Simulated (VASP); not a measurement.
# TaS2: single point with PBE+D4

TaS2, a slab with vacuum:

```
S Ta
1.0
     3.29017    0.00000    0.00000
    -1.64509    2.84937    0.00000
     0.00000    0.00000   25.90000
S Ta
2 1
Cartesian
  1.6451 0.9498 7.3878
  1.6451 0.9498 10.5357
  0.0000 1.8996 8.9621
```

```
Program             : VASP 6.6.1
Task                : single point
Functional          : PBE
Dispersion          : D4
Potentials or basis : VASP PAW PBE potentials, release 64 (S, Ta_pv)
Cutoff              : 400 eV
k mesh              : 12 × 12 × 1
Occupations         : gaussian, width 0.04 eV
Spin                : no spin polarisation
```

| Property | Result |
| --- | --- |
| Largest force | 0.010 eV/Å |
| Band gap on the k mesh | zero (an odd number of electrons rules out a gap without spin polarisation) |
| Dispersion energy per atom | -0.245 eV |

Forces in eV/Å, atoms in the order of the input:
```
S    0.000  0.000  0.005
S    0.000  0.000  0.005
Ta   0.000  0.000 -0.010
```

Levels at points of the mesh, in eV from the Fermi level:
| k point | band 8 | band 9 | band 10 | band 11 | band 12 | band 13 | band 14 | band 15 |
| --- | --- | --- | --- | --- | --- | --- | --- | --- |
| (0.00, 0.00, 0.00) | -2.32 | -1.64 | -1.17 | -1.17 | 0.94 | 3.39 | 3.39 | 3.43 |
| (0.50, 0.00, 0.00) | -3.83 | -2.85 | -1.63 | -1.13 | -0.27 | 3.84 | 4.20 | 4.54 |

Wall time 65 s on 1 thread of Intel Xeon 8481C (shared host), peak memory 0.32 GiB.

Caveat: spin-orbit coupling is left out, which moves the levels of the heavy elements; an odd number of electrons without spin polarisation forces a metal; a magnetic or distorted state may lie lower.
